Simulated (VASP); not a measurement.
# H4Pt4CSe8 in VASP: single point with PBE

Aim: the single point of H4Pt4CSe8 with PBE.

Everything below comes from runs of VASP 6.6.1. Logs are shortened: lines on timing, memory, paths and dates and some standing lists are left out, and cuts for length are marked.

## (1) The cell of the first run

The cell holds a slab with vacuum, 17 atoms: a = 7.500 Å, b = 7.500 Å, c = 14.900 Å, α = 90.00°, β = 90.00°, γ = 120.00°.

## (2) Single point, PBE

The input, INCAR:

```
ALGO = Normal
EDIFF = 1E-7
ENCUT = 520
GGA = PE
ISIF = 2
ISMEAR = -1
LASPH = True
LCHARG = False
LREAL = Auto
LWAVE = False
NBANDS = 62
NELM = 100
PREC = Accurate
SIGMA = 0.05
```

The input, KPOINTS:

```
k-points
0
Gamma
  2 2 1
```

The input, POSCAR:

```
H4Pt4CSe8
1.0
    7.5000000000      0.0000000000      0.0000000000
   -3.7500000000      6.4951910000      0.0000000000
    0.0000000000      0.0000000000     14.9000000000
Pt Se C H
4 8 1 4
Direct
   -0.0002084097      0.0023328372      0.1316077340
   -0.0006013241      0.5018241310      0.1314996545
    0.4992153329      0.0022063359      0.1311311382
    0.4990082519      0.5014655243      0.1315894224
    0.3328855033      0.1684091009      0.2196328576
    0.1660089125      0.3353063539      0.0435607642
    0.3329508444      0.6690880438      0.2192101671
    0.1653910826      0.8349523312      0.0434739787
    0.8322340691      0.1683601607      0.2192828278
    0.6663683367      0.3359291742      0.0434041662
    0.8326729645      0.6686432680      0.2191946105
    0.6663078523      0.8349818752      0.0438239327
    0.1627207420      0.3395075580      0.4692624206
    0.1084003117      0.4393684377      0.4416977441
    0.0617987696      0.1811839684      0.4463524759
    0.3201430140      0.3929976792      0.4460714366
    0.1605510464      0.3445005202      0.5426945691
```

Potentials or basis: VASP PAW PBE potentials, release 64 (Pt, Se, C, H).

Started as:

```sh
> cat potpaw_PBE.64/Pt/POTCAR potpaw_PBE.64/Se/POTCAR potpaw_PBE.64/C/POTCAR potpaw_PBE.64/H/POTCAR > POTCAR
> mpirun -np 1 vasp_std > vasp.out
```

OUTCAR:

```text
EDIFF = 1E-7
   ENCUT = 520
   GGA = PE
   ISIF = 2
   ISMEAR = -1
   LASPH = True
   LREAL = Auto
   NELM = 100
   PREC = Accurate

 ion  position               nearest neighbor table
   1  1.000  0.002  0.132-   6 2.53  11 2.53   5 2.53   9 2.53   8 2.53  12 2.53
   2  0.999  0.502  0.131-   6 2.53  11 2.53   7 2.53   9 2.53  10 2.53   8 2.53
   3  0.499  0.002  0.131-   7 2.53   9 2.53   5 2.53  10 2.53   8 2.53  12 2.53
   4  0.499  0.501  0.132-   6 2.53   5 2.53  11 2.53   7 2.53  10 2.53  12 2.53
   5  0.333  0.168  0.220-   4 2.53   1 2.53   3 2.53
   6  0.166  0.335  0.044-   1 2.53   4 2.53   2 2.53
   7  0.333  0.669  0.219-   2 2.53   4 2.53   3 2.53
   8  0.165  0.835  0.043-   2 2.53   1 2.53   3 2.53
   9  0.832  0.168  0.219-   1 2.53   2 2.53   3 2.53
  10  0.666  0.336  0.043-   4 2.53   2 2.53   3 2.53
  11  0.833  0.669  0.219-   1 2.53   4 2.53   2 2.53
  12  0.666  0.835  0.044-   1 2.53   4 2.53   3 2.53
  13  0.163  0.340  0.469-  17 1.10  15 1.10  16 1.10  14 1.10
  14  0.108  0.439  0.442-  13 1.10
  15  0.062  0.181  0.446-  13 1.10
  16  0.320  0.393  0.446-  13 1.10
  17  0.161  0.345  0.543-  13 1.10

  LATTYP: Found a hexagonal cell.
 ALAT       =     7.5000000000
 C/A-ratio  =     1.9866666667

  Lattice vectors:

 A1 = (   7.5000000000,   0.0000000000,   0.0000000000)
 A2 = (  -3.7500000000,   6.4951910000,   0.0000000000)
 A3 = (   0.0000000000,   0.0000000000,  14.9000000000)

Analysis of symmetry for initial positions (statically):
=====================================================================
 Subroutine PRICEL returns:
 Original cell was already a primitive cell.

 Routine SETGRP: Setting up the symmetry group for a
 hexagonal supercell.

 Subroutine GETGRP returns: Found  1 space group operations
 (whereof  1 operations were pure point group operations)
 out of a pool of 24 trial point group operations.

The static configuration has the point symmetry C_1 .

Analysis of symmetry for dynamics (positions and initial velocities):
=====================================================================
 Subroutine PRICEL returns:
 Original cell was already a primitive cell.

 Routine SETGRP: Setting up the symmetry group for a
 hexagonal supercell.

 Subroutine GETGRP returns: Found  1 space group operations
 (whereof  1 operations were pure point group operations)
 out of a pool of 24 trial point group operations.

The dynamic configuration has the point symmetry C_1 .

 Subroutine INISYM returns: Found  1 space group operations
 (whereof  1 operations are pure point group operations),
 and found     1 'primitive' translations

----------------------------------------------------------------------------------------

                                     Primitive cell

  volume of cell :     725.8376

  direct lattice vectors                    reciprocal lattice vectors
     7.500000000  0.000000000  0.000000000     0.133333333  0.076980030  0.000000000
    -3.750000000  6.495191000  0.000000000     0.000000000  0.153960061  0.000000000
     0.000000000  0.000000000 14.900000000     0.000000000  0.000000000  0.067114094

  length of vectors
     7.500000000  7.500000408 14.900000000     0.153960069  0.153960061  0.067114094

  position of ions in fractional coordinates (direct lattice)
     0.999791590  0.002332837  0.131607734
     0.999398676  0.501824131  0.131499654
     0.499215333  0.002206336  0.131131138
     0.499008252  0.501465524  0.131589422
     0.332885503  0.168409101  0.219632858
     0.166008912  0.335306354  0.043560764
[... 9 lines left out ...]
     0.320143014  0.392997679  0.446071437
     0.160551046  0.344500520  0.542694569

  ion indices of the primitive-cell ions
   primitive index   ion index
                 1           1
                 2           2
                 3           3
                 4           4
                 5           5
                 6           6
[... 9 lines left out ...]
                16          16
                17          17

----------------------------------------------------------------------------------------

 KPOINTS: k-points

Automatic generation of k-mesh.
 Grid dimensions read from file:
 generate k-points for:    2    2    1

 Generating k-lattice:

  Cartesian coordinates                     Fractional coordinates (reciprocal lattice)
     0.066666667  0.038490015  0.000000000     0.500000000  0.000000000  0.000000000
     0.000000000  0.076980030  0.000000000     0.000000000  0.500000000  0.000000000
     0.000000000  0.000000000  0.067114094     0.000000000  0.000000000  1.000000000

  Length of vectors
     0.076980034  0.076980030  0.067114094

  Shift w.r.t. Gamma in fractional coordinates (k-lattice)
     0.000000000  0.000000000  0.000000000

 Subroutine IBZKPT returns following result:
 ===========================================

 Found      4 irreducible k-points:

 Following reciprocal coordinates:
            Coordinates               Weight
  0.000000  0.000000  0.000000      1.000000
  0.500000  0.000000  0.000000      1.000000
  0.000000  0.500000  0.000000      1.000000
  0.500000  0.500000  0.000000      1.000000
   k-points           NKPTS =      4   k-points in BZ     NKDIM =      4   number of bands    NBANDS=     62
   number of dos      NEDOS =    301   number of ions     NIONS =     17
   total plane-waves  NPLWV = 351232
   dimension x,y,z NGX =    56 NGY =   56 NGZ =  112
   dimension x,y,z NGXF=   112 NGYF=  112 NGZF=  224
   ions per type =               4   8   1   4
   NGX,Y,Z   is equivalent  to a cutoff of  12.41, 12.41, 12.50 a.u.
   NGXF,Y,Z  is equivalent  to a cutoff of  24.83, 24.83, 24.99 a.u.
 SYSTEM =  unknown system
   PREC   = accura    normal or accurate (medium, high low for compatibility)
   ISTART =      0    job   : 0-new  1-cont  2-samecut
   ICHARG =      2    charge: 1-file 2-atom 10-const
   ISPIN  =      1    spin polarized calculation?
   LNONCOLLINEAR =      F non collinear calculations
   LSORBIT =      F    spin-orbit coupling
   LASPH  =      T    aspherical Exc in radial PAW
   ENCUT  =  520.0 eV  38.22 Ry    6.18 a.u.  13.95 13.95 27.70*2*pi/ulx,y,z
   NELM   =    100;   NELMIN=  2; NELMDL= -5     # of ELM steps
   EDIFF  = 0.1E-06   stopping-criterion for ELM
   LREAL  =      T    real-space projection
   EDIFFG = 0.1E-05   stopping-criterion for IOM
   NSW    =      0    number of steps for IOM
   IBRION =     -1    ionic relax: 0-MD 1-quasi-New 2-CG
   NFREE  =      0    steps in history (QN), initial steepest desc. (CG)
   ISIF   =      2    stress and relaxation
   ISYM   =      2    0-nonsym 1-usesym 2-fastsym
   POTIM  = 0.5000    time-step for ionic-motion
   TEBEG  =    0.0;   TEEND  =   0.0 temperature during run
   PSTRESS=    0.0 pullay stress
   NELECT =      96.0000    total number of electrons
   NUPDOWN=      -1.0000    fix difference up-down
   EMIN   =  10.00;   EMAX   =-10.00  energy-range for DOS
   EFERMI =   0.00;   METHOD = LEGACY
   ISMEAR =    -1;   SIGMA  =   0.05  broadening in eV -4-tet -1-fermi 0-gaus
   EFERMI_NEDOS =   21; number of points for ismear=-14 and -15
   IALGO  =     38    algorithm
   IMIX   =      4    mixing-type and parameters
     AMIX     =   0.40;   BMIX     =  1.00
     AMIX_MAG =   1.60;   BMIX_MAG =  1.00
  volume/ion in A,a.u.               =      42.70       288.13
  Fermi-wavevector in a.u.,A,eV,Ry     =   0.834101  1.576223  9.465911  0.695725
  Thomas-Fermi vector in A             =   1.947436
   LORBIT       =      0    0 simple, 1 ext, 2 COOP (PROOUT), +10 PAW based schemes
   GGA     = PE    functional components
   LHFCALC =     F    Hartree Fock is set to
   AEXX    =    0.0000 exact exchange contribution
   IVDW    =     0    specifies the selected vdW correction
   LEPSILON=     F    determine dielectric tensor
   LRPA    =     F    only Hartree local field effects (RPA)
 non-spin polarized calculation
  energy-cutoff  :      520.00
  volume of cell :      725.84
 maximum number of plane-waves:     19574
 NGX is ok and might be reduce to    56
   NGX = 27   NGY = 27   NGZ = 55

 number of electron      95.9999989 magnetization

 Free energy of the ion-electron system (eV)
  ---------------------------------------------------
  ext. energy  EPLUGINS =         0.00000000
  ---------------------------------------------------
  free energy    TOTEN  =       -81.04455770 eV

  energy without entropy =      -81.04455467  energy(sigma->0) =      -81.04455618

 E-fermi :  -1.1123     XC(G=0):  -4.9815

 val. band max:       -1.7705583087   @ k =   0.0000   0.0000   0.0000
 cond. band min:      -0.4074817648   @ k =   0.0000   0.5000   0.0000
 fundamental gap:      1.3630765439
 Fermi energy:        -1.1122759072

 k-point     1 :       0.0000    0.0000    0.0000
  band No.  band energies     occupation
      1     -15.6693      2.00000
      2     -14.2503      2.00000
      3     -14.2467      2.00000
      4     -14.2466      2.00000
      5     -14.0858      2.00000
      6     -14.0806      2.00000
[... 52 lines left out ...]
     59       2.9138      0.00000
     60       2.9269      0.00000

 k-point     2 :       0.5000    0.0000    0.0000
  band No.  band energies     occupation
      1     -15.0821      2.00000
      2     -15.0746      2.00000
      3     -14.3150      2.00000
      4     -14.3121      2.00000
      5     -14.0280      2.00000
      6     -14.0251      2.00000
[... 52 lines left out ...]
     59       3.8310      0.00000
     60       3.9376      0.00000

 k-point     3 :       0.0000    0.5000    0.0000
  band No.  band energies     occupation
      1     -15.0829      2.00000
      2     -15.0738      2.00000
      3     -14.3151      2.00000
      4     -14.3120      2.00000
      5     -14.0280      2.00000
      6     -14.0250      2.00000
[... 52 lines left out ...]
     59       3.8308      0.00000
     60       3.9379      0.00000

 k-point     4 :       0.5000    0.5000    0.0000
  band No.  band energies     occupation
      1     -15.0805      2.00000
      2     -15.0763      2.00000
      3     -14.3150      2.00000
      4     -14.3121      2.00000
      5     -14.0280      2.00000
      6     -14.0250      2.00000
[... 52 lines left out ...]
     59       3.8295      0.00000
     60       3.9382      0.00000
 [bands above 60 left out]

------------------------ aborting loop because EDIFF is reached ----------------------------------------

  FORCE on cell =-STRESS in cart. coord.  units (eV):
  Direction    XX          YY          ZZ          XY          YZ          ZX
  --------------------------------------------------------------------------------------
  -------------------------------------------------------------------------------------
  Total        0.0402704      0.0447499     -0.0298588      0.0160506     -0.0071247      0.0183619
  in kB        0.0888908      0.0987787     -0.0659089      0.0354293     -0.0157266      0.0405312
  external PRESSURE =       0.0405869 kB  Pullay stress =       0.0000000 kB

 VOLUME and BASIS-vectors are now :
 -----------------------------------------------------------------------------
  energy-cutoff  :      520.00
  volume of cell :      725.84
      direct lattice vectors                 reciprocal lattice vectors
     7.500000000  0.000000000  0.000000000     0.133333333  0.076980030  0.000000000
    -3.750000000  6.495191000  0.000000000     0.000000000  0.153960061  0.000000000
     0.000000000  0.000000000 14.900000000     0.000000000  0.000000000  0.067114094

 POSITION                                       TOTAL-FORCE (eV/Angst)
 -----------------------------------------------------------------------------------
      7.48969      0.01515      1.96096        -0.031884     -0.039594     -0.007216
      5.61365      3.25944      1.95934        -0.017018      0.015566     -0.010916
      3.73584      0.01433      1.95385         0.029887     -0.026479      0.012773
      1.86207      3.25711      1.96068         0.009217      0.053568     -0.009610
      1.86511      1.09385      3.27253         0.008966     -0.002410     -0.037112
     -0.01233      2.17788      0.64906         0.006406     -0.007813      0.015663
[... 9 lines left out ...]
      0.92733      2.55259      6.64646         0.012379      0.002883      0.000478
     -0.08774      2.23760      8.08615         0.000331      0.000415      0.028773
 -----------------------------------------------------------------------------------
    total drift:                               -0.017267      0.004395     -0.020520

  FREE ENERGIE OF THE ION-ELECTRON SYSTEM (eV)
  ---------------------------------------------------
  free  energy   TOTEN  =       -81.0445576951 eV

  energy  without entropy=      -81.0445546745  energy(sigma->0) =      -81.04455618
```

Wall time 7.7 min (1 thread of Intel Xeon Platinum 8488C (Sapphire Rapids), shared host); peak memory 0.76 GiB.

What came out:

```
Free energy            : -81.0446 eV
Largest force          : 0.055 eV/Å
Band gap on the k mesh : 1.36 eV (least direct gap 1.56 eV)
```

Forces in eV/Å, atoms in the order of the input:
```
Pt  -0.032 -0.040 -0.007
Pt  -0.017  0.016 -0.011
Pt   0.030 -0.026  0.013
Pt   0.009  0.054 -0.010
Se   0.009 -0.002 -0.037
Se   0.006 -0.008  0.016
Se  -0.008  0.005  0.002
Se   0.015  0.014  0.010
Se  -0.008  0.006 -0.004
Se  -0.008 -0.021  0.014
Se   0.006 -0.003  0.027
Se  -0.013  0.008 -0.027
C    0.007  0.000 -0.015
H   -0.007  0.007  0.000
H   -0.002 -0.012  0.000
H    0.012  0.003  0.000
H    0.000  0.000  0.029
```

Caveat: the k points lie up to 0.48 Å⁻¹ apart; spin-orbit coupling is left out, which moves the levels of the heavy elements.
